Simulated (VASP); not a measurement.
Here is a VASP 6.6.1 calculation.

The input INCAR:

```
SYSTEM = Se
ALGO = Normal
EDIFF = 1E-6
ENCUT = 520
GGA = PE
ISIF = 2
ISMEAR = -1
LASPH = .True.
LCHARG = .True.
LELF = .True.
LREAL = .False.
LVHAR = .True.
LWAVE = .False.
NBANDS = 9
NELM = 100
PREC = Accurate
SIGMA = 0.1
```

File KPOINTS:

```
k-points
0
Gamma
  6 6 6
  0 0 0
```

The input POSCAR:

```
Se
1.0
    2.8307186005      0.0000000000      0.0000000000
    0.0000000000      2.8307186005      0.0000000000
    0.0000000000      0.0000000000      2.8307186005
Se
1
Direct
    0.0000000000      0.0000000000      0.0000000000
```

Potentials or basis: VASP PAW PBE potentials, release 64 (Se).

Launch:

```bash
$ cat potpaw_PBE.64/Se/POTCAR > POTCAR
$ mpirun -np 1 vasp_std > vasp.out
```

Task: Estimate the pressure.

Result: 0.1 GPa.

Task: Predict the band gap on the k mesh.

Result: Zero (bands 3 and 4 overlap by 6.09 eV).

Caveat: the k points lie up to 0.37 Å⁻¹ apart, too coarse for converged energies and pressures of a metal.

Timing: the PBE single point behind this took 3.6 s of wall time on one MPI rank of AMD EPYC 7R13 (Zen 3). The host was shared, so the time is rough.
